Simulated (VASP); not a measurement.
# C (Fd-3m) in VASP: single point with PBE

Aim: the single point of C with PBE.

All numbers are computed with VASP 6.6.1; they aren't measurements. Logs are shortened: lines on timing, memory, paths and dates and some standing lists are left out, and cuts for length are marked.

### 1 The cell of the first run

It takes space group Fd-3m (No. 227, cubic). The conventional cell has a = 3.567 Å, b = 3.567 Å, c = 3.567 Å, α = 90.00°, β = 90.00°, γ = 90.00°. C (site symmetry -43m) has 4 C at 1.54 Å within 2.1 Å.

### 2 Single point, PBE

Input file INCAR:

```
SYSTEM = C
  ALGO = Normal
  EDIFF = 1E-6
  ENCUT = 600
  GGA = PE
  GGA_COMPAT = .False.
  ISIF = 2
  ISMEAR = 0
  LASPH = .True.
  LCHARG = .False.
  LREAL = .False.
  LWAVE = .False.
  NBANDS = 46
  NELM = 120
  PREC = Accurate
  SIGMA = 0.01
```

Input file KPOINTS:

```
k-points
0
Gamma
  6 6 6
  0 0 0
```

Input file POSCAR:

```
C
1.0
    0.0000000000      3.5667400000      3.5667400000
    3.5667400000      0.0000000000      3.5667400000
    3.5667400000      3.5667400000      0.0000000000
C
16
Direct
    0.0000000000      0.0000000000      0.0000000000
    0.1250000000      0.1250000000      0.1250000000
    0.0000000000      0.0000000000      0.5000000000
    0.1250000000      0.1250000000      0.6250000000
    0.0000000000      0.5000000000      0.0000000000
    0.1250000000      0.6250000000      0.1250000000
    0.0000000000      0.5000000000      0.5000000000
    0.1250000000      0.6250000000      0.6250000000
    0.5000000000      0.0000000000      0.0000000000
    0.6250000000      0.1250000000      0.1250000000
    0.5000000000      0.0000000000      0.5000000000
    0.6250000000      0.1250000000      0.6250000000
    0.5000000000      0.5000000000      0.0000000000
    0.6250000000      0.6250000000      0.1250000000
    0.5000000000      0.5000000000      0.5000000000
    0.6250000000      0.6250000000      0.6250000000
```

Potentials or basis: VASP PAW PBE potentials, release 64 (C).

Launch:

```console
> cat potpaw_PBE.64/C/POTCAR > POTCAR
> mpirun -np 1 vasp_std > vasp.out
```

OUTCAR:

```text
SYSTEM = C
   EDIFF = 1E-6
   ENCUT = 600
   GGA = PE
   ISIF = 2
   ISMEAR = 0
   LASPH = .True.
   LREAL = .False.
   NELM = 120
   PREC = Accurate

 ion  position               nearest neighbor table
   1  0.000  0.000  0.000-   2 1.54   4 1.54   6 1.54  10 1.54
   2  0.125  0.125  0.125-   1 1.54   3 1.54   5 1.54   9 1.54
   3  0.000  0.000  0.500-   2 1.54   4 1.54   8 1.54  12 1.54
   4  0.125  0.125  0.625-   1 1.54   3 1.54   7 1.54  11 1.54
   5  0.000  0.500  0.000-   2 1.54   6 1.54   8 1.54  14 1.54
   6  0.125  0.625  0.125-   1 1.54   5 1.54   7 1.54  13 1.54
[... 8 lines left out ...]
  15  0.500  0.500  0.500-   8 1.54  12 1.54  14 1.54  16 1.54
  16  0.625  0.625  0.625-   7 1.54  11 1.54  13 1.54  15 1.54

  LATTYP: Found a face centered cubic cell.
 ALAT       =     7.1334800000

  Lattice vectors:

 A1 = (   0.0000000000,   3.5667400000,   3.5667400000)
 A2 = (   3.5667400000,   0.0000000000,   3.5667400000)
 A3 = (   3.5667400000,   3.5667400000,   0.0000000000)

Analysis of symmetry for initial positions (statically):
=====================================================================
 Subroutine PRICEL returns following result:

  LATTYP: Found a face centered cubic cell.
 ALAT       =     3.5667400000

  Lattice vectors:

 A1 = (   0.0000000000,   1.7833700000,   1.7833700000)
 A2 = (   1.7833700000,   0.0000000000,   1.7833700000)
 A3 = (   1.7833700000,   1.7833700000,   0.0000000000)

   8 primitive cells build up your supercell.

 Routine SETGRP: Setting up the symmetry group for a
 face centered cubic supercell.

 Subroutine GETGRP returns: Found 48 space group operations
 (whereof 24 operations were pure point group operations)
 out of a pool of 48 trial point group operations.

The static configuration has the point symmetry T_d .
 The point group associated with its full space group is O_h .

Analysis of symmetry for dynamics (positions and initial velocities):
=====================================================================
 Subroutine PRICEL returns following result:

  LATTYP: Found a face centered cubic cell.
 ALAT       =     3.5667400000

  Lattice vectors:

 A1 = (   0.0000000000,   1.7833700000,   1.7833700000)
 A2 = (   1.7833700000,   0.0000000000,   1.7833700000)
 A3 = (   1.7833700000,   1.7833700000,   0.0000000000)

   8 primitive cells build up your supercell.

 Routine SETGRP: Setting up the symmetry group for a
 face centered cubic supercell.

 Subroutine GETGRP returns: Found 48 space group operations
 (whereof 24 operations were pure point group operations)
 out of a pool of 48 trial point group operations.

The dynamic configuration has the point symmetry T_d .
 The point group associated with its full space group is O_h .

 Subroutine INISYM returns: Found 48 space group operations
 (whereof 24 operations are pure point group operations),
 and found     8 'primitive' translations

----------------------------------------------------------------------------------------

                                     Primitive cell

  volume of cell :      11.3437

  direct lattice vectors                    reciprocal lattice vectors
     0.000000000  1.783370000  1.783370000    -0.280368067  0.280368067  0.280368067
     1.783370000  0.000000000  1.783370000     0.280368067 -0.280368067  0.280368067
     1.783370000  1.783370000  0.000000000     0.280368067  0.280368067 -0.280368067

  length of vectors
     2.522066041  2.522066041  2.522066041     0.485611737  0.485611737  0.485611737

  position of ions in fractional coordinates (direct lattice)
     0.000000000  0.000000000  0.000000000
     0.250000000  0.250000000  0.250000000

  ion indices of the primitive-cell ions
   primitive index   ion index
                 1           1
                 2           2

----------------------------------------------------------------------------------------

 KPOINTS: k-points

Automatic generation of k-mesh.
 Grid dimensions read from file:
 generate k-points for:    6    6    6

 Generating k-lattice:

  Cartesian coordinates                     Fractional coordinates (reciprocal lattice)
    -0.023364006  0.023364006  0.023364006     0.166666667  0.000000000  0.000000000
     0.023364006 -0.023364006  0.023364006     0.000000000  0.166666667  0.000000000
     0.023364006  0.023364006 -0.023364006     0.000000000  0.000000000  0.166666667

  Length of vectors
     0.040467645  0.040467645  0.040467645

  Shift w.r.t. Gamma in fractional coordinates (k-lattice)
     0.000000000  0.000000000  0.000000000

 Subroutine IBZKPT returns following result:
 ===========================================

 Found     16 irreducible k-points:

 Following reciprocal coordinates:
            Coordinates               Weight
  0.000000  0.000000  0.000000      1.000000
  0.166667  0.000000  0.000000      8.000000
  0.333333  0.000000  0.000000      8.000000
  0.500000  0.000000  0.000000      4.000000
  0.166667  0.166667  0.000000      6.000000
  0.333333  0.166667  0.000000     24.000000
[... 8 lines left out ...]
 -0.333333  0.333333  0.166667     24.000000
 -0.333333  0.500000  0.166667     12.000000
   k-points           NKPTS =     16   k-points in BZ     NKDIM =     16   number of bands    NBANDS=     46
   number of dos      NEDOS =    301   number of ions     NIONS =     16
   total plane-waves  NPLWV =  64000
   dimension x,y,z NGX =    40 NGY =   40 NGZ =   40
   dimension x,y,z NGXF=    80 NGYF=   80 NGZF=   80
   ions per type =              16
   NGX,Y,Z   is equivalent  to a cutoff of  13.18, 13.18, 13.18 a.u.
   NGXF,Y,Z  is equivalent  to a cutoff of  26.37, 26.37, 26.37 a.u.
 SYSTEM =  C
   PREC   = accura    normal or accurate (medium, high low for compatibility)
   ISTART =      0    job   : 0-new  1-cont  2-samecut
   ICHARG =      2    charge: 1-file 2-atom 10-const
   ISPIN  =      1    spin polarized calculation?
   LNONCOLLINEAR =      F non collinear calculations
   LSORBIT =      F    spin-orbit coupling
   LASPH  =      T    aspherical Exc in radial PAW
   ENCUT  =  600.0 eV  44.10 Ry    6.64 a.u.  10.07 10.07 10.07*2*pi/ulx,y,z
   NELM   =    120;   NELMIN=  2; NELMDL= -5     # of ELM steps
   EDIFF  = 0.1E-05   stopping-criterion for ELM
   LREAL  =      F    real-space projection
   EDIFFG = 0.1E-04   stopping-criterion for IOM
   NSW    =      0    number of steps for IOM
   IBRION =     -1    ionic relax: 0-MD 1-quasi-New 2-CG
   NFREE  =      0    steps in history (QN), initial steepest desc. (CG)
   ISIF   =      2    stress and relaxation
   ISYM   =      2    0-nonsym 1-usesym 2-fastsym
   POTIM  = 0.5000    time-step for ionic-motion
   TEBEG  =    0.0;   TEEND  =   0.0 temperature during run
   PSTRESS=    0.0 pullay stress
   NELECT =      64.0000    total number of electrons
   NUPDOWN=      -1.0000    fix difference up-down
   EMIN   =  10.00;   EMAX   =-10.00  energy-range for DOS
   EFERMI =   0.00;   METHOD = LEGACY
   ISMEAR =     0;   SIGMA  =   0.01  broadening in eV -4-tet -1-fermi 0-gaus
   EFERMI_NEDOS =   21; number of points for ismear=-14 and -15
   IALGO  =     38    algorithm
   IMIX   =      4    mixing-type and parameters
     AMIX     =   0.40;   BMIX     =  1.00
     AMIX_MAG =   1.60;   BMIX_MAG =  1.00
  volume/ion in A,a.u.               =       5.67        38.28
  Fermi-wavevector in a.u.,A,eV,Ry     =   1.457203  2.753714 28.891161  2.123440
  Thomas-Fermi vector in A             =   2.574032
   LORBIT       =      0    0 simple, 1 ext, 2 COOP (PROOUT), +10 PAW based schemes
   GGA     = PE    functional components
   LHFCALC =     F    Hartree Fock is set to
   AEXX    =    0.0000 exact exchange contribution
   IVDW    =     0    specifies the selected vdW correction
   LEPSILON=     F    determine dielectric tensor
   LRPA    =     F    only Hartree local field effects (RPA)
 non-spin polarized calculation
 Gauss-broadening in eV      SIGMA  =   0.01
  energy-cutoff  :      600.00
  volume of cell :       90.75
 maximum number of plane-waves:      3044
   NGX = 21   NGY = 21   NGZ = 21

 number of electron      63.9999994 magnetization

 Free energy of the ion-electron system (eV)
  ---------------------------------------------------
  ext. energy  EPLUGINS =         0.00000000
  ---------------------------------------------------
  free energy    TOTEN  =      -145.52094262 eV

  energy without entropy =     -145.52094262  energy(sigma->0) =     -145.52094262

 E-fermi :   9.8053     XC(G=0): -13.2507

 val. band max:        9.7285349492   @ k =   0.0000   0.0000   0.0000
 cond. band min:      13.8820308783   @ k =   0.3333   0.3333   0.0000
 fundamental gap:      4.1534959290
 Fermi energy:         9.8053128708

 k-point     1 :       0.0000    0.0000    0.0000
  band No.  band energies     occupation
      1     -11.7479      2.00000
      2      -5.9732      2.00000
      3      -5.9732      2.00000
      4      -5.9732      2.00000
      5      -5.9732      2.00000
      6      -3.6447      2.00000
[... 36 lines left out ...]
     43      18.1874      0.00000
     44      18.1874      0.00000

 k-point     2 :       0.1667    0.0000    0.0000
  band No.  band energies     occupation
      1     -11.5558      2.00000
      2      -7.1551      2.00000
      3      -6.0179      2.00000
      4      -6.0179      2.00000
      5      -6.0179      2.00000
      6      -4.2402      2.00000
[... 36 lines left out ...]
     43      17.7955      0.00000
     44      17.7958      0.00000

 k-point     3 :       0.3333    0.0000    0.0000
  band No.  band energies     occupation
      1     -10.9812      2.00000
      2      -8.7324      2.00000
      3      -5.9955      2.00000
      4      -5.9955      2.00000
      5      -5.9955      2.00000
      6      -5.1452      2.00000
[... 36 lines left out ...]
     43      18.0094      0.00000
     44      18.0849      0.00000

 k-point     4 :       0.5000    0.0000    0.0000
  band No.  band energies     occupation
      1     -10.0331      2.00000
      2     -10.0331      2.00000
      3      -5.7269      2.00000
      4      -5.7269      2.00000
      5      -5.7269      2.00000
      6      -5.7269      2.00000
[... 506 lines left out ...]
     43      18.6990      0.00000
     44      18.8140      0.00000

 k-point    15 :      -0.3333    0.3333    0.1667
  band No.  band energies     occupation
      1      -9.5305      2.00000
      2      -9.5305      2.00000
      3      -8.0474      2.00000
      4      -8.0474      2.00000
      5      -5.2905      2.00000
      6      -5.2905      2.00000
[... 36 lines left out ...]
     43      19.6597      0.00000
     44      19.6601      0.00000

 k-point    16 :      -0.3333    0.5000    0.1667
  band No.  band energies     occupation
      1      -9.2157      2.00000
      2      -9.2157      2.00000
      3      -8.4794      2.00000
      4      -8.4794      2.00000
      5      -5.6856      2.00000
      6      -5.6856      2.00000
[... 36 lines left out ...]
     43      20.3878      0.00000
     44      20.4294      0.00000
 [bands above 44 left out]

------------------------ aborting loop because EDIFF is reached ----------------------------------------

  FORCE on cell =-STRESS in cart. coord.  units (eV):
  Direction    XX          YY          ZZ          XY          YZ          ZX
  --------------------------------------------------------------------------------------
  -------------------------------------------------------------------------------------
  Total        1.0037379      1.0037379      1.0037379      0.0000000      0.0000000      0.0000000
  in kB       17.7209325     17.7209325     17.7209325      0.0000000      0.0000000      0.0000000
  external PRESSURE =      17.7209325 kB  Pullay stress =       0.0000000 kB

 VOLUME and BASIS-vectors are now :
 -----------------------------------------------------------------------------
  energy-cutoff  :      600.00
  volume of cell :       90.75
      direct lattice vectors                 reciprocal lattice vectors
     0.000000000  3.566740000  3.566740000    -0.140184034  0.140184034  0.140184034
     3.566740000  0.000000000  3.566740000     0.140184034 -0.140184034  0.140184034
     3.566740000  3.566740000  0.000000000     0.140184034  0.140184034 -0.140184034

 POSITION                                       TOTAL-FORCE (eV/Angst)
 -----------------------------------------------------------------------------------
      0.00000      0.00000      0.00000         0.000000     -0.000000     -0.000000
      0.89168      0.89168      0.89168        -0.000000      0.000000      0.000000
      1.78337      1.78337      0.00000         0.000000      0.000000     -0.000000
      2.67505      2.67505      0.89168         0.000000     -0.000000      0.000000
      1.78337      0.00000      1.78337         0.000000      0.000000     -0.000000
      2.67505      0.89168      2.67505        -0.000000     -0.000000      0.000000
[... 8 lines left out ...]
      3.56674      3.56674      3.56674         0.000000      0.000000      0.000000
      4.45843      4.45843      4.45843         0.000000     -0.000000      0.000000
 -----------------------------------------------------------------------------------
    total drift:                                0.000000     -0.000000      0.000000

  FREE ENERGIE OF THE ION-ELECTRON SYSTEM (eV)
  ---------------------------------------------------
  free  energy   TOTEN  =      -145.5209426217 eV

  energy  without entropy=     -145.5209426217  energy(sigma->0) =     -145.52094262
```

Wall time 72 s (1 thread of Intel Xeon 8481C, shared host); peak memory 0.25 GiB.

What came out:

```yaml
Free_energy: -145.5209 eV
Pressure: 1.8 GPa
Band_gap_on_the_k_mesh: 4.15 eV
```
